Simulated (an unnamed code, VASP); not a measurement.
# Two plane-wave programs on HgTe

```
Hg Te
1.0
     4.65544    0.00000    0.00000
    -2.32772    4.03173    0.00000
     0.00000    0.00000   10.42319
Hg Te
3 3
Cartesian
  0.7359 1.2746 0.0000
  -1.5918 2.7571 6.9488
  3.1837 0.0000 3.4744
  1.1303 1.9577 5.2116
  -1.1974 2.0740 1.7372
  2.3949 0.0000 8.6860
```

Alike in both runs: task single point; functional PBE; k mesh 6 × 6 × 4; occupations gaussian, width 0.02 eV; no spin polarisation.

|  | VASP | unnamed code |
| --- | --- | --- |
| version | VASP 6.6.1 | unnamed code |
| potentials or method | VASP PAW PBE potentials, release 64 (Hg, Te), cutoff 520 eV | scalar-relativistic, plane waves, PAW |
| valence electrons in the cell | 54 | 108 |

```csv
,VASP,unnamed code,unnamed code less VASP
gap on the k mesh at the Fermi level (eV),0.63,0.65,+0.016
least direct gap on the mesh (eV),0.81,0.82,+0.012
pressure (GPa),1.2,1.1,-0.12
"traceless stress, the component that is largest in VASP (GPa)",-0.07,-0.08,-0.018
rms of the force components (eV/Å),0.074,0.060,-0.0140
```

Atom by atom the forces differ by 0.014 eV/Å (rms over components). VASP's potentials hold 54 valence electrons a cell and the unnamed code's 108, so a difference there can come from the potentials and not from the codes.

Spin-orbit coupling is off throughout.

Cost of the runs:

|  | VASP | unnamed code |
| --- | --- | --- |
| wall time | not given | 27 s |
| run on | 1 core | 1 thread |
| processor | AMD EPYC 9R45 (Zen 5) | Arm Neoverse V2 |
| launch command | `mpirun -np 1 vasp_std > vasp.out` | `dft run input.yaml --threads 1 --pin off --max-ram 2560MiB --backend cpu --events-out ev --progress --plain --runs-dir out` |

Each run was timed once on a host shared with other jobs, which can slow it. A run may also have computed things that aren't shown. The unnamed code was a development build. These times show the scale of the cost.
